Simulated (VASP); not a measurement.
# Cr (P6/mmm) in VASP: notebook, part 3 of 3

VASP 6.6.1.

**5. Single point, r2SCAN (12.98 Å³/atom)**

This run uses another cell than the first one, of 12.98 Å³/atom.

File POSCAR:

```
Cr
1.0
    4.3675530935      0.0000000000      0.0000000000
   -2.1837765467      3.7824119313      0.0000000000
    0.0000000000      0.0000000000      2.3566037629
Cr
3
Direct
    0.0000000000      1.0000000000      0.0000000000
    0.3333333333      0.6666666667      0.5000000000
    0.6666666667      0.3333333333      0.5000000000
```

File INCAR.step1:

```
SYSTEM = Cr
PREC = Accurate ; ENCUT = 520
ISMEAR = -1 ; SIGMA = 0.1
LREAL = .False. ; LASPH = .True.
NELM = 100 ; NBANDS = 25
GGA = PE ; ALGO = Normal
EDIFF = 1E-4 ; LWAVE = .True.
LCHARG = .False.
```

File INCAR.step2:

```
SYSTEM = Cr
PREC = Accurate ; ENCUT = 520
EDIFF = 1E-7 ; ISMEAR = -1
SIGMA = 0.1 ; LREAL = .False.
LASPH = .True. ; NELM = 100
ALGO = Normal ; ISIF = 2
LWAVE = .False. ; LCHARG = .True.
METAGGA = R2SCAN ; LMIXTAU = .True.
LELF = .True. ; LVHAR = .True.
NBANDS = 25 ; ISTART = 1
```

File KPOINTS:

```
regular mesh
0
Gamma
  10 10 15
  0 0 0
```

Potentials or basis: VASP PAW PBE potentials, release 64 (Cr_pv).

Run with:

```
$ cat potpaw_PBE.64/Cr_pv/POTCAR > POTCAR
$ cp INCAR.step1 INCAR
$ mpirun -np 1 vasp_std > vasp.out
$ cp INCAR.step2 INCAR
$ mpirun -np 1 vasp_std > vasp.out
```

OUTCAR:

```text
SYSTEM = Cr
   PREC = Accurate
   ENCUT = 520
   EDIFF = 1E-7
   ISMEAR = -1
   LREAL = .False.
   LASPH = .True.
   NELM = 100
   ISIF = 2
   METAGGA = R2SCAN
   ISTART = 1

 ion  position               nearest neighbor table
   1  0.000  0.000  0.000-   2 2.78   3 2.78   2 2.78   3 2.78   2 2.78   2 2.78   3 2.78   3 2.78
                             3 2.78   3 2.78   2 2.78   2 2.78
   2  0.333  0.667  0.500-   3 2.52   3 2.52   3 2.52   1 2.78   1 2.78   1 2.78   1 2.78   1 2.78
                             1 2.78
   3  0.667  0.333  0.500-   2 2.52   2 2.52   2 2.52   1 2.78   1 2.78   1 2.78   1 2.78   1 2.78
                             1 2.78

  LATTYP: Found a hexagonal cell.
 ALAT       =     4.3675530935
 C/A-ratio  =     0.5395707190

  Lattice vectors:

 A1 = (   4.3675530935,   0.0000000000,   0.0000000000)
 A2 = (  -2.1837765467,   3.7824119313,   0.0000000000)
 A3 = (   0.0000000000,   0.0000000000,   2.3566037629)

Analysis of symmetry for initial positions (statically):
=====================================================================
 Subroutine PRICEL returns:
 Original cell was already a primitive cell.

 Routine SETGRP: Setting up the symmetry group for a
 hexagonal supercell.

 Subroutine GETGRP returns: Found 24 space group operations
 (whereof 24 operations were pure point group operations)
 out of a pool of 24 trial point group operations.

The static configuration has the point symmetry D_6h.

Analysis of symmetry for dynamics (positions and initial velocities):
=====================================================================
 Subroutine PRICEL returns:
 Original cell was already a primitive cell.

 Routine SETGRP: Setting up the symmetry group for a
 hexagonal supercell.

 Subroutine GETGRP returns: Found 24 space group operations
[... 113 lines left out ...]
   POTIM  = 0.5000    time-step for ionic-motion
   TEBEG  =    0.0;   TEEND  =   0.0 temperature during run
   PSTRESS=    0.0 pullay stress
   NELECT =      36.0000    total number of electrons
   NUPDOWN=      -1.0000    fix difference up-down
   EMIN   =  10.00;   EMAX   =-10.00  energy-range for DOS
   EFERMI =   0.00;   METHOD = LEGACY
   ISMEAR =    -1;   SIGMA  =   0.10  broadening in eV -4-tet -1-fermi 0-gaus
   EFERMI_NEDOS =   21; number of points for ismear=-14 and -15
   IALGO  =     38    algorithm
   IMIX   =      4    mixing-type and parameters
     AMIX     =   0.40;   BMIX     =  1.00
     AMIX_MAG =   1.60;   BMIX_MAG =  1.00
  volume/ion in A,a.u.               =      12.98        87.57
  Fermi-wavevector in a.u.,A,eV,Ry     =   1.594940  3.014000 34.610976  2.543835
  Thomas-Fermi vector in A             =   2.692937
   LORBIT       =      0    0 simple, 1 ext, 2 COOP (PROOUT), +10 PAW based schemes
   METAGGA = R2SCAN    functional components
   LHFCALC =     F    Hartree Fock is set to
   AEXX    =    0.0000 exact exchange contribution
   IVDW    =     0    specifies the selected vdW correction
   LEPSILON=     F    determine dielectric tensor
   LRPA    =     F    only Hartree local field effects (RPA)
 non-spin polarized calculation
  energy-cutoff  :      520.00
  volume of cell :       38.93
 maximum number of plane-waves:      1063
   NGX = 17   NGY = 17   NGZ =  9

 number of electron      36.0000023 magnetization

 Free energy of the ion-electron system (eV)
  ---------------------------------------------------
  ext. energy  EPLUGINS =         0.00000000
  ---------------------------------------------------
  free energy    TOTEN  =       -43.00848779 eV

  energy without entropy =      -42.84901862  energy(sigma->0) =      -42.92875320

 E-fermi :   9.3199     XC(G=0): -14.1905

 val. band max:        9.3149478477   @ k =   0.2000   0.1000   0.3333
 cond. band min:       9.3220948369   @ k =   0.1000   0.0000   0.4000
 fundamental gap:      0.0071469892
 Fermi energy:         9.3199253221

 k-point     1 :       0.0000    0.0000    0.0000
  band No.  band energies     occupation
      1     -35.4671      2.00000
      2     -35.4670      2.00000
      3     -35.4518      2.00000
      4     -35.4517      2.00000
      5     -35.0385      2.00000
      6     -35.0384      2.00000
[... 661 lines left out ...]
     24      11.4380      0.00000
     25      11.5148      0.00000

 [... further k-points ...]
[... 5 lines left out ...]
  --------------------------------------------------------------------------------------
  -------------------------------------------------------------------------------------
  Total       -5.3961435     -5.3961435     -5.4389791     -0.0000000     -0.0000000      0.0000000
  in kB     -222.0754195   -222.0754195   -223.8382933     -0.0000000     -0.0000000      0.0000000
  external PRESSURE =    -222.6630441 kB  Pullay stress =       0.0000000 kB

 VOLUME and BASIS-vectors are now :
 -----------------------------------------------------------------------------
  energy-cutoff  :      520.00
  volume of cell :       38.93
      direct lattice vectors                 reciprocal lattice vectors
     4.367553093  0.000000000  0.000000000     0.228961155  0.132190784  0.000000000
    -2.183776547  3.782411931  0.000000000     0.000000000  0.264381569  0.000000000
     0.000000000  0.000000000  2.356603763     0.000000000  0.000000000  0.424339474

 POSITION                                       TOTAL-FORCE (eV/Angst)
 -----------------------------------------------------------------------------------
      0.00000      0.00000      0.00000         0.000000      0.000000      0.000000
     -0.00000      2.52161      1.17830         0.000000     -0.000000     -0.000000
      2.18378      1.26080      1.17830        -0.000000      0.000000      0.000000
 -----------------------------------------------------------------------------------
    total drift:                               -0.000000      0.000000      0.000000

  FREE ENERGIE OF THE ION-ELECTRON SYSTEM (eV)
  ---------------------------------------------------
  free  energy   TOTEN  =       -43.0084877903 eV

  energy  without entropy=      -42.8490186166  energy(sigma->0) =      -42.92875320
```

OUTCAR.step1:

```text
SYSTEM = Cr
   PREC = Accurate
   ENCUT = 520
   ISMEAR = -1
   LREAL = .False.
   LASPH = .True.
   NELM = 100
[... 898 lines left out ...]
      0.00000      0.00000      0.00000        -0.000000      0.000000      0.000000
     -0.00000      2.52161      1.17830        -0.000000      0.000000      0.000000
      2.18378      1.26080      1.17830         0.000000      0.000000     -0.000000
 -----------------------------------------------------------------------------------
    total drift:                               -0.000000      0.000000      0.000000

  FREE ENERGIE OF THE ION-ELECTRON SYSTEM (eV)
  ---------------------------------------------------
  free  energy   TOTEN  =       -27.3955164381 eV

  energy  without entropy=      -27.2250309831  energy(sigma->0) =      -27.31027371
```

It took 2.3 min on 1 thread of Intel Xeon 6975P-C (Granite Rapids), shared host; peak memory 0.21 GiB.

What came out:

```
Free energy            : -43.0085 eV
Pressure               : -22.3 GPa
Band gap on the k mesh : zero (bands 18 and 19 overlap by 0.49 eV)
```

Stress tensor (GPa, compression positive):
```
-22.21   0.00   0.00
  0.00 -22.21   0.00
  0.00   0.00 -22.38
```

Caveat: the cell stands under tension; the PAW data sets were made with another functional, which shifts forces and pressure a little; the run has no spin polarisation. Spin polarisation is off, so any magnetic state and its effect on volume and gap are missing.

**6. Summary**

| cell | gap on the mesh (eV) | pressure (GPa) |
| --- | --- | --- |
| a = 4.206, b = 4.206, c = 2.269 Å, angles 90.0, 90.0, 120.0°, 3 atoms | none | 1.0 |
| a = 4.261, b = 4.261, c = 2.299 Å, angles 90.0, 90.0, 120.0°, 3 atoms | none | -8.4 |
| a = 4.315, b = 4.315, c = 2.328 Å, angles 90.0, 90.0, 120.0°, 3 atoms | none | -16.1 |
| a = 4.368, b = 4.368, c = 2.357 Å, angles 90.0, 90.0, 120.0°, 3 atoms | none | -22.3 |

Alike in all rows: task single point; level r2SCAN; potentials or basis VASP PAW PBE potentials, release 64 (Cr_pv); no spin polarisation; k mesh 10 × 10 × 15; cutoff (eV) 520; smearing fermi-dirac 0.1 eV.

Caveats: the PAW data sets were made with another functional, which shifts forces and pressure a little; the run has no spin polarisation; the cell stands under tension (at least some runs).

Total energies depend on the potentials used, so only differences within one code and one set of settings carry meaning.
